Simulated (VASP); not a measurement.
Wanted: the native input for a VASP 6.6.1 run.

| Item | Value |
| --- | --- |
| Task | single point |
| Functional | PBE |
| Dispersion | D3(BJ) |
| Potentials or basis | VASP PAW PBE potentials, release 64 (Si, C) |
| Cutoff | 520 eV |
| k mesh | 6 × 6 × 1 |
| Occupations | gaussian, width 0.04 eV |
| Spin | no spin polarisation |
| Dipole correction | yes |
| Further INCAR settings | ALGO = Normal; EDIFF = 1e-06; NBANDS = 26; NELMDL = -8 |

The structure of SiC lies in POSCAR:

```
SiC
1.0
    0.0000000287      6.1339809573      0.0000000000
   -5.3121833497     -3.0669904538      0.0000000000
    0.0000000000      0.0000000000     20.6600000000
Si C
4 4
Direct
    0.1666666667      0.3333333333      0.6365276166
    0.1639340740      0.8319211957      0.6365786901
    0.6652882086      0.3332829194      0.6381979591
    0.6652350259      0.8346227095      0.6366023371
    0.3319765991      0.1648884403      0.6385139725
    0.3319397173      0.6666341001      0.6363237321
    0.8337022728      0.1683776871      0.6385316526
    0.8301783645      0.6666025088      0.6386143618
```

The input as run:

INCAR

```
SYSTEM = SiC
ALGO = Normal
DIPOL = 0.5 0.5 0.637
EDIFF = 1E-6
ENCUT = 520
GGA = PE
GGA_COMPAT = .FALSE.
IDIPOL = 3
ISIF = 2
ISMEAR = 0
IVDW = 12
LASPH = .TRUE.
LCHARG = .FALSE.
LDIPOL = .TRUE.
LREAL = .FALSE.
LWAVE = .FALSE.
NBANDS = 26
NELM = 120
NELMDL = -8
PREC = Accurate
SIGMA = 0.04
```

KPOINTS

```
k-points
0
G
  6 6 1
  0 0 0
```

Potentials or basis: VASP PAW PBE potentials, release 64 (Si, C).

Run with:

```console
$ cat potpaw_PBE.64/Si/POTCAR potpaw_PBE.64/C/POTCAR > POTCAR
$ mpirun -np 1 vasp_std > vasp.out
```

Results of the run:

```json
{
 "Largest force": "0.190 eV/Å",
 "Band gap on the k mesh": "2.58 eV",
 "Dispersion energy per atom": "-0.124 eV"
}
```

Run time: 8.5 min on 1 thread of Oxide Virtual Turin-like Processor, on a shared host, peak memory 0.8 GiB.
